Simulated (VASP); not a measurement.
# MoS2 in VASP: single point with PBEsol+D4

Aim: the single point of MoS2 with PBEsol+D4.

All numbers are computed with VASP 6.6.1; they aren't measurements. Logs are shortened: lines on timing, memory, paths and dates and some standing lists are left out, and cuts for length are marked.

### 1 The cell of the first run

The cell holds a slab with vacuum, 3 atoms: a = 3.160 Å, b = 3.160 Å, c = 21.320 Å, α = 90.00°, β = 90.00°, γ = 120.00°.

### 2 Single point, PBEsol+D4

The input, INCAR:

```
PREC = Accurate
ENCUT = 400
EDIFF = 1E-6
ISMEAR = 0
SIGMA = 0.04
LREAL = F
LASPH = T
NELM = 120
ALGO = Normal
ISIF = 2
LWAVE = F
LCHARG = F
LDIPOL = T
IDIPOL = 3
DIPOL = 0.5 0.5 0.427
GGA = PS
IVDW = 13
NBANDS = 20
GGA_COMPAT = F
NELMDL = -8
```

The input, KPOINTS:

```
regular mesh
0
Gamma
  12 12 1
```

The input, POSCAR:

```
MoS2
1.0
    3.1603592422      0.0000000000      0.0000000000
   -1.5801796211      2.7369513888      0.0000000000
    0.0000000000      0.0000000000     21.3200000000
S Mo
2 1
Direct
    0.6666666667      0.3333333333      0.3545198285
    0.6666666667      0.3333333333      0.4998489075
    0.3333333333      0.6666666667      0.4271867538
```

Potentials or basis: VASP PAW PBE potentials, release 64 (S, Mo_sv).

Launch:

```bash
cat potpaw_PBE.64/S/POTCAR potpaw_PBE.64/Mo_sv/POTCAR > POTCAR
mpirun -np 1 vasp_std > vasp.out
```

OUTCAR:

```text
PREC = Accurate
   ENCUT = 400
   EDIFF = 1E-6
   ISMEAR = 0
   LREAL = F
   LASPH = T
   NELM = 120
   ISIF = 2
   GGA = PS
   IVDW = 13
   NELMDL = -8

 ion  position               nearest neighbor table
   1  0.667  0.333  0.355-   3 2.39   3 2.39   3 2.39
   2  0.667  0.333  0.500-   3 2.39   3 2.39   3 2.39
   3  0.333  0.667  0.427-   2 2.39   2 2.39   2 2.39   1 2.39   1 2.39   1 2.39

  LATTYP: Found a hexagonal cell.
 ALAT       =     3.1603592422
 C/A-ratio  =     6.7460685214

  Lattice vectors:

 A1 = (   3.1603592422,   0.0000000000,   0.0000000000)
 A2 = (  -1.5801796211,   2.7369513888,   0.0000000000)
 A3 = (   0.0000000000,   0.0000000000,  21.3200000000)

Analysis of symmetry for initial positions (statically):
=====================================================================
 Subroutine PRICEL returns:
 Original cell was already a primitive cell.

 Routine SETGRP: Setting up the symmetry group for a
 hexagonal supercell.

 Subroutine GETGRP returns: Found 12 space group operations
 (whereof  6 operations were pure point group operations)
 out of a pool of 24 trial point group operations.

The static configuration has the point symmetry C_3v.
 The point group associated with its full space group is D_3h.

Analysis of symmetry for dynamics (positions and initial velocities):
=====================================================================
 Subroutine PRICEL returns:
 Original cell was already a primitive cell.

 Routine SETGRP: Setting up the symmetry group for a
 hexagonal supercell.

 Subroutine GETGRP returns: Found 12 space group operations
 (whereof  6 operations were pure point group operations)
 out of a pool of 24 trial point group operations.

The dynamic configuration has the point symmetry C_3v.
 The point group associated with its full space group is D_3h.

 Subroutine INISYM returns: Found 12 space group operations
 (whereof  6 operations are pure point group operations),
 and found     1 'primitive' translations

----------------------------------------------------------------------------------------

                                     Primitive cell

  volume of cell :     184.4127

  direct lattice vectors                    reciprocal lattice vectors
     3.160359242  0.000000000  0.000000000     0.316419724  0.182685013  0.000000000
    -1.580179621  2.736951389  0.000000000     0.000000000  0.365370026  0.000000000
     0.000000000  0.000000000 21.320000000     0.000000000  0.000000000  0.046904315

  length of vectors
     3.160359242  3.160359242 21.320000000     0.365370026  0.365370026  0.046904315

  position of ions in fractional coordinates (direct lattice)
     0.666666667  0.333333333  0.354519829
     0.666666667  0.333333333  0.499848908
     0.333333333  0.666666667  0.427186754

  ion indices of the primitive-cell ions
   primitive index   ion index
                 1           1
                 2           2
                 3           3

----------------------------------------------------------------------------------------

 KPOINTS: regular mesh

Automatic generation of k-mesh.
 Grid dimensions read from file:
 generate k-points for:   12   12    1

 Generating k-lattice:

  Cartesian coordinates                     Fractional coordinates (reciprocal lattice)
     0.026368310  0.015223751  0.000000000     0.083333333  0.000000000  0.000000000
     0.000000000  0.030447502  0.000000000     0.000000000  0.083333333  0.000000000
     0.000000000  0.000000000  0.046904315     0.000000000  0.000000000  1.000000000

  Length of vectors
     0.030447502  0.030447502  0.046904315

  Shift w.r.t. Gamma in fractional coordinates (k-lattice)
     0.000000000  0.000000000  0.000000000

 Subroutine IBZKPT returns following result:
 ===========================================

 Found     19 irreducible k-points:

 Following reciprocal coordinates:
            Coordinates               Weight
  0.000000  0.000000  0.000000      1.000000
  0.083333 -0.000000  0.000000      6.000000
  0.166667 -0.000000  0.000000      6.000000
  0.250000  0.000000  0.000000      6.000000
  0.333333 -0.000000  0.000000      6.000000
  0.416667 -0.000000  0.000000      6.000000
[... 11 lines left out ...]
  0.333333  0.250000  0.000000     12.000000
  0.333333  0.333333  0.000000      2.000000
   k-points           NKPTS =     19   k-points in BZ     NKDIM =     19   number of bands    NBANDS=     20
   number of dos      NEDOS =    301   number of ions     NIONS =      3
   total plane-waves  NPLWV =  80640
   dimension x,y,z NGX =    24 NGY =   24 NGZ =  140
   dimension x,y,z NGXF=    48 NGYF=   48 NGZF=  280
   ions per type =               2   1
   NGX,Y,Z   is equivalent  to a cutoff of  12.62, 12.62, 10.92 a.u.
   NGXF,Y,Z  is equivalent  to a cutoff of  25.25, 25.25, 21.83 a.u.
 SYSTEM =  unknown system
   PREC   = accura    normal or accurate (medium, high low for compatibility)
   ISTART =      0    job   : 0-new  1-cont  2-samecut
   ICHARG =      2    charge: 1-file 2-atom 10-const
   ISPIN  =      1    spin polarized calculation?
   LNONCOLLINEAR =      F non collinear calculations
   LSORBIT =      F    spin-orbit coupling
   LASPH  =      T    aspherical Exc in radial PAW
   ENCUT  =  400.0 eV  29.40 Ry    5.42 a.u.   5.15  5.15 34.77*2*pi/ulx,y,z
   NELM   =    120;   NELMIN=  2; NELMDL= -8     # of ELM steps
   EDIFF  = 0.1E-05   stopping-criterion for ELM
   LREAL  =      F    real-space projection
   EDIFFG = 0.1E-04   stopping-criterion for IOM
   NSW    =      0    number of steps for IOM
   IBRION =     -1    ionic relax: 0-MD 1-quasi-New 2-CG
   NFREE  =      0    steps in history (QN), initial steepest desc. (CG)
   ISIF   =      2    stress and relaxation
   ISYM   =      2    0-nonsym 1-usesym 2-fastsym
   POTIM  = 0.5000    time-step for ionic-motion
   TEBEG  =    0.0;   TEEND  =   0.0 temperature during run
   PSTRESS=    0.0 pullay stress
   NELECT =      26.0000    total number of electrons
   NUPDOWN=      -1.0000    fix difference up-down
   EMIN   =  10.00;   EMAX   =-10.00  energy-range for DOS
   EFERMI =   0.00;   METHOD = LEGACY
   ISMEAR =     0;   SIGMA  =   0.04  broadening in eV -4-tet -1-fermi 0-gaus
   EFERMI_NEDOS =   21; number of points for ismear=-14 and -15
   IALGO  =     38    algorithm
   IMIX   =      4    mixing-type and parameters
     AMIX     =   0.40;   BMIX     =  1.00
     AMIX_MAG =   1.60;   BMIX_MAG =  1.00
  volume/ion in A,a.u.               =      61.47       414.83
  Fermi-wavevector in a.u.,A,eV,Ry     =   0.852058  1.610156  9.877863  0.726002
  Thomas-Fermi vector in A             =   1.968287
   LORBIT       =      0    0 simple, 1 ext, 2 COOP (PROOUT), +10 PAW based schemes
   GGA     = PS    functional components
   LHFCALC =     F    Hartree Fock is set to
   AEXX    =    0.0000 exact exchange contribution
   IVDW    =    13    specifies the selected vdW correction
   LEPSILON=     F    determine dielectric tensor
   LRPA    =     F    only Hartree local field effects (RPA)
 non-spin polarized calculation
 Gauss-broadening in eV      SIGMA  =   0.04
  energy-cutoff  :      400.00
  volume of cell :      184.41
 maximum number of plane-waves:      3371
 NGX is ok and might be reduce to    24
   NGX = 11   NGY = 11   NGZ = 69

 dipolmoment           0.000000      0.000000     -0.000000 electrons x Angstroem

 number of electron      25.9999999 magnetization

 dipolmoment           0.000000      0.000000      0.000684 electrons x Angstroem

 Free energy of the ion-electron system (eV)
  ---------------------------------------------------
  ext. energy  EPLUGINS =         0.00000000
  ---------------------------------------------------
  free energy    TOTEN  =       -23.41943706 eV

  energy without entropy =      -23.41943706  energy(sigma->0) =      -23.41943706

 E-fermi :  -1.9600     XC(G=0):  -3.6337

 val. band max:       -2.2689030228   @ k =   0.0000   0.0000   0.0000
 cond. band min:      -0.5549528009   @ k =   0.3333   0.3333   0.0000
 fundamental gap:      1.7139502219
 Fermi energy:        -1.9600116928

 k-point     1 :       0.0000    0.0000    0.0000
  band No.  band energies     occupation
      1     -62.9841      2.00000
      2     -37.1863      2.00000
      3     -36.9481      2.00000
      4     -36.9481      2.00000
      5     -16.4483      2.00000
      6     -15.0683      2.00000
[... 12 lines left out ...]
     19       3.4402      0.00000
     20       3.8587      0.00000

 k-point     2 :       0.0833   -0.0000    0.0000
  band No.  band energies     occupation
      1     -62.9813      2.00000
      2     -37.1807      2.00000
      3     -36.9761      2.00000
      4     -36.9544      2.00000
      5     -16.3411      2.00000
      6     -15.0256      2.00000
[... 12 lines left out ...]
     19       3.5776      0.00000
     20       4.0887      0.00000

 k-point     3 :       0.1667   -0.0000    0.0000
  band No.  band energies     occupation
      1     -62.9736      2.00000
      2     -37.1656      2.00000
      3     -37.0525      2.00000
      4     -36.9717      2.00000
      5     -16.0361      2.00000
      6     -14.9044      2.00000
[... 12 lines left out ...]
     19       3.9779      0.00000
     20       4.5266      0.00000

 k-point     4 :       0.2500    0.0000    0.0000
  band No.  band energies     occupation
      1     -62.9631      2.00000
      2     -37.1555      2.00000
      3     -37.1448      2.00000
      4     -36.9955      2.00000
      5     -15.5843      2.00000
      6     -14.7264      2.00000
[... 12 lines left out ...]
     19       4.6012      0.00000
     20       5.1624      0.00000

 k-point     5 :       0.3333   -0.0000    0.0000
  band No.  band energies     occupation
      1     -62.9526      2.00000
      2     -37.2567      2.00000
      3     -37.1239      2.00000
      4     -37.0190      2.00000
      5     -15.0765      2.00000
      6     -14.5305      2.00000
[... 12 lines left out ...]
     19       5.2751      0.00000
     20       5.6872      0.00000

 k-point     6 :       0.4167   -0.0000    0.0000
  band No.  band energies     occupation
      1     -62.9449      2.00000
      2     -37.3298      2.00000
      3     -37.1086      2.00000
      4     -37.0361      2.00000
      5     -14.6524      2.00000
      6     -14.3729      2.00000
[... 12 lines left out ...]
     19       5.5330      0.00000
     20       5.7759      0.00000

 k-point     7 :       0.5000    0.0000    0.0000
  band No.  band energies     occupation
      1     -62.9420      2.00000
      2     -37.3562      2.00000
      3     -37.1030      2.00000
      4     -37.0424      2.00000
      5     -14.4818      2.00000
      6     -14.3116      2.00000
[... 12 lines left out ...]
     19       5.6321      0.00000
     20       6.0705      0.00000
[... 162 lines left out ...]
 k-point    15 :       0.3333    0.1667    0.0000
  band No.  band energies     occupation
      1     -62.9420      2.00000
      2     -37.3055      2.00000
      3     -37.1031      2.00000
      4     -37.0955      2.00000
      5     -14.5037      2.00000
      6     -14.2923      2.00000
[... 12 lines left out ...]
     19       6.4454      0.00000
     20       6.4518      0.00000

 k-point    16 :       0.4167    0.1667    0.0000
  band No.  band energies     occupation
      1     -62.9396      2.00000
      2     -37.3231      2.00000
      3     -37.1065      2.00000
      4     -37.0982      2.00000
      5     -14.3545      2.00000
      6     -14.2332      2.00000
[... 12 lines left out ...]
     19       6.9500      0.00000
     20       6.9754      0.00000

 k-point    17 :       0.2500    0.2500    0.0000
  band No.  band energies     occupation
      1     -62.9420      2.00000
      2     -37.2816      2.00000
      3     -37.1202      2.00000
      4     -37.1032      2.00000
      5     -14.5109      2.00000
      6     -14.2858      2.00000
[... 12 lines left out ...]
     19       6.1653      0.00000
     20       6.4792      0.00000

 k-point    18 :       0.3333    0.2500    0.0000
  band No.  band energies     occupation
      1     -62.9382      2.00000
      2     -37.2865      2.00000
      3     -37.1608      2.00000
      4     -37.0954      2.00000
      5     -14.2810      2.00000
      6     -14.1850      2.00000
[... 12 lines left out ...]
     19       6.0021      0.00000
     20       7.0964      0.00000

 k-point    19 :       0.3333    0.3333    0.0000
  band No.  band energies     occupation
      1     -62.9368      2.00000
      2     -37.2564      2.00000
      3     -37.2080      2.00000
      4     -37.0926      2.00000
      5     -14.1981      2.00000
      6     -14.1422      2.00000
[... 12 lines left out ...]
     19       5.3845      0.00000
     20       7.3911      0.00000

------------------------ aborting loop because EDIFF is reached ----------------------------------------

 vacuum level on the upper side and lower side of the slab       (xc-potential included)        -0.199        -0.213

  DFT-D4 for vdW energy calculation

  Edisp (eV):   -0.50450

  FORCE on cell =-STRESS in cart. coord.  units (eV):
  Direction    XX          YY          ZZ          XY          YZ          ZX
  --------------------------------------------------------------------------------------
  -------------------------------------------------------------------------------------
  Total      -1.12340    -1.12340    -0.10694     0.00000     0.00000     0.00000
  in kB      -9.76013    -9.76013    -0.92912     0.00000     0.00000     0.00000
  external pressure =       -6.82 kB  Pullay stress =        0.00 kB

 VOLUME and BASIS-vectors are now :
 -----------------------------------------------------------------------------
  energy-cutoff  :      400.00
  volume of cell :      184.41
      direct lattice vectors                 reciprocal lattice vectors
     3.160359242  0.000000000  0.000000000     0.316419724  0.182685013  0.000000000
    -1.580179621  2.736951389  0.000000000     0.000000000  0.365370026  0.000000000
     0.000000000  0.000000000 21.320000000     0.000000000  0.000000000  0.046904315

 POSITION                                       TOTAL-FORCE (eV/Angst)
 -----------------------------------------------------------------------------------
      1.58018      0.91232      7.55836        -0.000000      0.000000      0.000135
      1.58018      0.91232     10.65678        -0.000000      0.000000     -0.000135
     -0.00000      1.82463      9.10762         0.000000     -0.000000      0.000000
 -----------------------------------------------------------------------------------
    total drift:                                0.000000     -0.000000      0.102626

  FREE ENERGIE OF THE ION-ELECTRON SYSTEM (eV)
  ---------------------------------------------------
  free  energy   TOTEN  =       -23.9239398898 eV

  energy  without entropy=      -23.9239398898  energy(sigma->0) =      -23.92393989

 vacuum level on the upper side and lower side of the slab         3.507         3.492
```

Wall time 54 s (1 thread of Intel Xeon 8481C, shared host); peak memory 0.27 GiB.

What came out:

| Quantity | Value |
| --- | --- |
| Free energy | -23.9239 eV |
| Band gap on the k mesh | 1.71 eV (least direct gap 1.73 eV) |
| Dispersion energy per atom | -0.168 eV |

Caveat: the PAW data sets were made with another functional, which shifts forces and pressure a little.
